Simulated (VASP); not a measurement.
In2PtSe2, 5 atoms in the cell. Symmetry: Immm, No. 71, orthorhombic system. The conventional cell has a = 3.721 Å, b = 7.897 Å, c = 8.871 Å, α = 90.00°, β = 90.00°, γ = 90.00°. In (site symmetry mm2) has 6 Se at 3.12 to 3.44 Å and 2 Pt at 3.21 Å and 3 In at 3.64 to 3.72 Å within 4.1 Å. Pt (site symmetry mmm) has 4 Se at 2.52 Å and 4 In at 3.21 Å within 3.3 Å. Se (site symmetry m2m) has 2 Pt at 2.52 Å and 6 In at 3.12 to 3.44 Å and 1 Se at 3.40 Å within 3.5 Å. The cell was generated, and may not be a known phase.

```yaml
Program: VASP 6.6.1
Task: single point
Functional: PBE
Potentials_or_basis: VASP PAW PBE potentials, release 64 (In_d, Pt, Se)
Cutoff: 520 eV
k_mesh: 12 × 12 × 12
Occupations: gaussian, width 0.1 eV
Spin: no spin polarisation
Dipole_correction: no
Further_INCAR_settings: ALGO = Normal; EDIFF = 1e-06; NBANDS = 32
```

Potentials or basis: VASP PAW PBE potentials, release 64 (In_d, Pt, Se).

The run is started by

```sh
$ cat potpaw_PBE.64/In_d/POTCAR potpaw_PBE.64/Pt/POTCAR potpaw_PBE.64/Se/POTCAR > POTCAR
$ mpirun -np 1 vasp_std > vasp.out
```

Hardware: 1 thread of Intel(R) Xeon(R) Platinum 8375C CPU @ 2.90GHz (Ice Lake), with other jobs on the host.

Q: How long does it take, and how much memory?

A: It took 17 min on 1 thread of Intel(R) Xeon(R) Platinum 8375C CPU @ 2.90GHz (Ice Lake), with other jobs on the host, peak memory 1.2 GiB. Counts: scf iterations 13, k points 280.
